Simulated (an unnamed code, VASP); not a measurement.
## One calculation of Si2W, two programs

```
CELL_PARAMETERS angstrom
-1.68127 1.68127 3.62802
1.68127 -1.68127 3.62802
1.68127 1.68127 -3.62802
ATOMIC_POSITIONS crystal
Si 0.33457 0.33457 0.00000
Si 0.66543 0.66543 0.00000
W 0.00000 0.00000 0.00000
```

Alike in both runs: task single point; functional PBE; k mesh 18 × 18 × 18; occupations gaussian, width 0.15 eV; no spin polarisation.

```csv
,VASP,unnamed code
version,VASP 6.6.1,unnamed code
potentials or method,"VASP PAW PBE potentials, release 64 (Si, W_sv)","scalar-relativistic, plane waves, PAW"
plane-wave cutoff (eV),520,420
valence electrons in the cell,22,22
```

```csv
,VASP,unnamed code,unnamed code less VASP
gap on the k mesh at the Fermi level (eV),none,none,-
pressure (GPa),6.7,6.7,+0.01
"traceless stress, the component that is largest in VASP (GPa)",39.24,39.29,+0.051
rms of the force components (eV/Å),0.088,0.085,-0.0028
```

Atom by atom the forces differ by 0.003 eV/Å (rms over components). A gap of «none» marks a metal or a gap that the smearing closes. With one functional, cell and mesh, what is left measures potentials, basis and numerics.

Spin-orbit coupling is off throughout.

How long it took:

- unnamed code: 23 s of wall time on 2 threads of an Arm Neoverse N1, started by `dft run input.yaml --threads 2 --pin off --max-ram 4096MiB --backend cpu --events-out ev --progress --plain --runs-dir out`.

Each run was timed once on a host shared with other jobs, which can slow it. A run may also have computed things that aren't shown. The unnamed code was a development build.
